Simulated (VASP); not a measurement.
# Sn in VASP: single point with PBE

Aim: the single point of Sn with PBE.

Everything below comes from runs of VASP 6.6.1. Logs are shortened: lines on timing, memory, paths and dates and some standing lists are left out, and cuts for length are marked.

### Step 1. The cell of the first run

The cell holds a sublattice, 1 atom: a = 3.960 Å, b = 3.960 Å, c = 6.989 Å, α = 90.00°, β = 90.00°, γ = 90.00°.

### Step 2. Single point, PBE

Input file INCAR:

```
ALGO = Normal
EDIFF = 1E-6
ENCUT = 400
GGA = PE
GGA_COMPAT = False
ISIF = 2
ISMEAR = 0
LASPH = True
LCHARG = False
LREAL = False
LWAVE = False
NBANDS = 13
NELM = 120
PREC = Accurate
SIGMA = 0.1
```

Input file KPOINTS:

```
k-points
0
Gamma
  8 8 6
```

Input file POSCAR:

```
Sn
1.0
    3.9599820000      0.0000000000      0.0000000000
    0.0000000000      3.9599820000      0.0000000000
    0.0000000000      0.0000000000      6.9889915100
Sn
1
Direct
    0.5000000000      0.5000000000      0.0000000000
```

Potentials or basis: VASP PAW PBE potentials, release 64 (Sn_d).

Run with:

```sh
$ cat potpaw_PBE.64/Sn_d/POTCAR > POTCAR
$ mpirun -np 1 vasp_std > vasp.out
```

OUTCAR:

```text
EDIFF = 1E-6
   ENCUT = 400
   GGA = PE
   ISIF = 2
   ISMEAR = 0
   LASPH = True
   LREAL = False
   NELM = 120
   PREC = Accurate

 ion  position               nearest neighbor table
   1  0.500  0.500  0.000-

  LATTYP: Found a simple tetragonal cell.
 ALAT       =     3.9599820000
 C/A-ratio  =     1.7649048683

  Lattice vectors:

 A1 = (   3.9599820000,   0.0000000000,   0.0000000000)
 A2 = (   0.0000000000,   3.9599820000,   0.0000000000)
 A3 = (   0.0000000000,   0.0000000000,   6.9889915100)

Analysis of symmetry for initial positions (statically):
=====================================================================
 Subroutine PRICEL returns:
 Original cell was already a primitive cell.

 Routine SETGRP: Setting up the symmetry group for a
 simple tetragonal supercell.

 Subroutine GETGRP returns: Found 16 space group operations
 (whereof 16 operations were pure point group operations)
 out of a pool of 16 trial point group operations.

The static configuration has the point symmetry D_4h.

Analysis of symmetry for dynamics (positions and initial velocities):
=====================================================================
 Subroutine PRICEL returns:
 Original cell was already a primitive cell.

 Routine SETGRP: Setting up the symmetry group for a
 simple tetragonal supercell.

 Subroutine GETGRP returns: Found 16 space group operations
 (whereof 16 operations were pure point group operations)
 out of a pool of 16 trial point group operations.

The dynamic configuration has the point symmetry D_4h.

 Subroutine INISYM returns: Found 16 space group operations
 (whereof 16 operations are pure point group operations),
 and found     1 'primitive' translations

----------------------------------------------------------------------------------------

                                     Primitive cell

  volume of cell :     109.5976

  direct lattice vectors                    reciprocal lattice vectors
     3.959982000  0.000000000  0.000000000     0.252526400  0.000000000  0.000000000
     0.000000000  3.959982000  0.000000000     0.000000000  0.252526400  0.000000000
     0.000000000  0.000000000  6.988991510     0.000000000  0.000000000  0.143082160

  length of vectors
     3.959982000  3.959982000  6.988991510     0.252526400  0.252526400  0.143082160

  position of ions in fractional coordinates (direct lattice)
     0.500000000  0.500000000  0.000000000

  ion indices of the primitive-cell ions
[... 77 lines left out ...]
   NSW    =      0    number of steps for IOM
   IBRION =     -1    ionic relax: 0-MD 1-quasi-New 2-CG
   NFREE  =      0    steps in history (QN), initial steepest desc. (CG)
   ISIF   =      2    stress and relaxation
   ISYM   =      2    0-nonsym 1-usesym 2-fastsym
   POTIM  = 0.5000    time-step for ionic-motion
   TEBEG  =    0.0;   TEEND  =   0.0 temperature during run
   PSTRESS=    0.0 pullay stress
   NELECT =      14.0000    total number of electrons
   NUPDOWN=      -1.0000    fix difference up-down
   EMIN   =  10.00;   EMAX   =-10.00  energy-range for DOS
   EFERMI =   0.00;   METHOD = LEGACY
   ISMEAR =     0;   SIGMA  =   0.10  broadening in eV -4-tet -1-fermi 0-gaus
   EFERMI_NEDOS =   21; number of points for ismear=-14 and -15
   IALGO  =     38    algorithm
   IMIX   =      4    mixing-type and parameters
     AMIX     =   0.40;   BMIX     =  1.00
     AMIX_MAG =   1.60;   BMIX_MAG =  1.00
  volume/ion in A,a.u.               =     109.60       739.60
  Fermi-wavevector in a.u.,A,eV,Ry     =   0.824487  1.558055  9.248954  0.679779
  Thomas-Fermi vector in A             =   1.936180
   LORBIT       =      0    0 simple, 1 ext, 2 COOP (PROOUT), +10 PAW based schemes
   GGA     = PE    functional components
   LHFCALC =     F    Hartree Fock is set to
   AEXX    =    0.0000 exact exchange contribution
   IVDW    =     0    specifies the selected vdW correction
   LEPSILON=     F    determine dielectric tensor
   LRPA    =     F    only Hartree local field effects (RPA)
 non-spin polarized calculation
 Gauss-broadening in eV      SIGMA  =   0.10
  energy-cutoff  :      400.00
  volume of cell :      109.60
 maximum number of plane-waves:      2023
 NGX is ok and might be reduce to    28
   NGX = 13   NGY = 13   NGZ = 23

 number of electron      14.0000005 magnetization

 Free energy of the ion-electron system (eV)
  ---------------------------------------------------
  ext. energy  EPLUGINS =         0.00000000
  ---------------------------------------------------
  free energy    TOTEN  =        -2.07030965 eV

  energy without entropy =       -2.06227365  energy(sigma->0) =       -2.06629165

 E-fermi :  -0.9579     XC(G=0):  -4.7522

 val. band max:       -0.9584835075   @ k =   0.2500   0.0000   0.0000
 cond. band min:      -0.9148566131   @ k =   0.2500   0.1250   0.1667
 fundamental gap:      0.0436268945
 Fermi energy:        -0.9578840043

 k-point     1 :       0.0000    0.0000    0.0000
  band No.  band energies     occupation
      1     -22.8412      2.00000
      2     -22.7985      2.00000
      3     -22.7985      2.00000
      4     -22.7211      2.00000
      5     -22.6970      2.00000
      6      -8.2242      2.00000
      7      -1.3700      2.00000
      8       1.8035      0.00000
      9       1.8035      0.00000
     10       2.0043      0.00000
     11       5.3126      0.00000
     12       5.8244      0.00000
     13       7.4921      0.00000
[... 354 lines left out ...]
  band No.  band energies     occupation
      1     -22.8340      2.00000
      2     -22.8055      2.00000
      3     -22.7990      2.00000
      4     -22.7048      2.00000
      5     -22.6977      2.00000
      6      -7.2654      2.00000
      7      -2.3036      2.00000
      8      -0.3303      0.00000
      9       1.6153      0.00000
     10       3.6826      0.00000
     11       4.5619      0.00000
     12       5.4024      0.00000
     13       6.8045      0.00000

 [... further k-points ...]
[... 5 lines left out ...]
  --------------------------------------------------------------------------------------
  -------------------------------------------------------------------------------------
  Total       -2.8424056     -2.8424056     -0.0791573      0.0000000      0.0000000     -0.0000000
  in kB      -41.5523607    -41.5523607     -1.1571787      0.0000000      0.0000000     -0.0000000
  external PRESSURE =     -28.0873000 kB  Pullay stress =       0.0000000 kB

 VOLUME and BASIS-vectors are now :
 -----------------------------------------------------------------------------
  energy-cutoff  :      400.00
  volume of cell :      109.60
      direct lattice vectors                 reciprocal lattice vectors
     3.959982000  0.000000000  0.000000000     0.252526400  0.000000000  0.000000000
     0.000000000  3.959982000  0.000000000     0.000000000  0.252526400  0.000000000
     0.000000000  0.000000000  6.988991510     0.000000000  0.000000000  0.143082160

 POSITION                                       TOTAL-FORCE (eV/Angst)
 -----------------------------------------------------------------------------------
      1.97999      1.97999      0.00000         0.000000      0.000000      0.000000
 -----------------------------------------------------------------------------------
    total drift:                                0.000000      0.000000     -0.000000

  FREE ENERGIE OF THE ION-ELECTRON SYSTEM (eV)
  ---------------------------------------------------
  free  energy   TOTEN  =        -2.0703096522 eV

  energy  without entropy=       -2.0622736497  energy(sigma->0) =       -2.06629165
```

OSZICAR:

```text
N       E                     dE             d eps       ncg     rms          rms(c)
DAV:   1     0.744362355648E+02    0.74436E+02   -0.62531E+03  1560   0.825E+02
DAV:   2     0.366928659045E+01   -0.70767E+02   -0.69395E+02  1640   0.221E+02
DAV:   3    -0.192456666042E+01   -0.55939E+01   -0.55686E+01  1895   0.734E+01
DAV:   4    -0.208693776516E+01   -0.16237E+00   -0.16235E+00  1788   0.135E+01
DAV:   5    -0.209409099990E+01   -0.71532E-02   -0.71532E-02  2233   0.274E+00    0.753E-01
DAV:   6    -0.207716031139E+01    0.16931E-01   -0.12911E-02  1860   0.124E+00    0.442E-01
DAV:   7    -0.206937992102E+01    0.77804E-02   -0.20460E-02  1740   0.113E+00    0.911E-02
DAV:   8    -0.206999777869E+01   -0.61786E-03   -0.25269E-03  1815   0.615E-01    0.423E-02
DAV:   9    -0.207023640220E+01   -0.23862E-03   -0.19366E-04  1600   0.106E-01    0.926E-03
DAV:  10    -0.207027500570E+01   -0.38603E-04   -0.30525E-05  1635   0.464E-02    0.886E-03
DAV:  11    -0.207030911361E+01   -0.34108E-04   -0.41219E-05  1565   0.275E-02    0.131E-03
DAV:  12    -0.207030965224E+01   -0.53863E-06   -0.68905E-07  1607   0.522E-03
   1 F= -.20703097E+01 E0= -.20662917E+01  d E =-.803600E-02
```

It took 49 s on 1 thread of Intel Xeon Platinum 8259CL at 2.50GHz (Skylake/Cascade Lake), shared host; peak memory 0.21 GiB.

What came out:

* Free energy: -2.0703 eV
* Pressure: -2.8 GPa
* Band gap on the k mesh: zero (band 7 reaches -0.56 eV, above the bottom of band 8 at -1.47 eV)

Stress tensor (GPa, compression positive):
```
-4.16  0.00  0.00
 0.00 -4.16  0.00
 0.00  0.00 -0.12
```

Levels at points of the mesh, in eV from the Fermi level:
```tsv
k point	band 3	band 4	band 5	band 6	band 7	band 8	band 9	band 10	band 11	band 12
(0.00, 0.00, 0.00)	-21.84	-21.76	-21.74	-7.27	-0.41	2.76	2.76	2.96	6.27	6.78
(0.50, 0.00, 0.00)	-21.84	-21.75	-21.74	-6.41	-1.46	0.57	3.48	4.88	5.11	5.71
(0.50, 0.50, 0.00)	-21.85	-21.75	-21.72	-5.57	-0.52	-0.52	1.43	4.04	6.54	6.54
(0.00, 0.00, 0.50)	-21.84	-21.76	-21.74	-7.26	-0.67	2.77	2.77	4.77	5.34	6.64
(0.50, 0.00, 0.50)	-21.84	-21.75	-21.74	-6.40	-1.44	0.40	3.48	3.98	6.81	7.50
(0.50, 0.50, 0.50)	-21.85	-21.75	-21.72	-5.56	-0.50	-0.50	1.32	4.14	5.83	5.83
```

Caveat: spin-orbit coupling is left out, which moves the levels of the heavy elements.
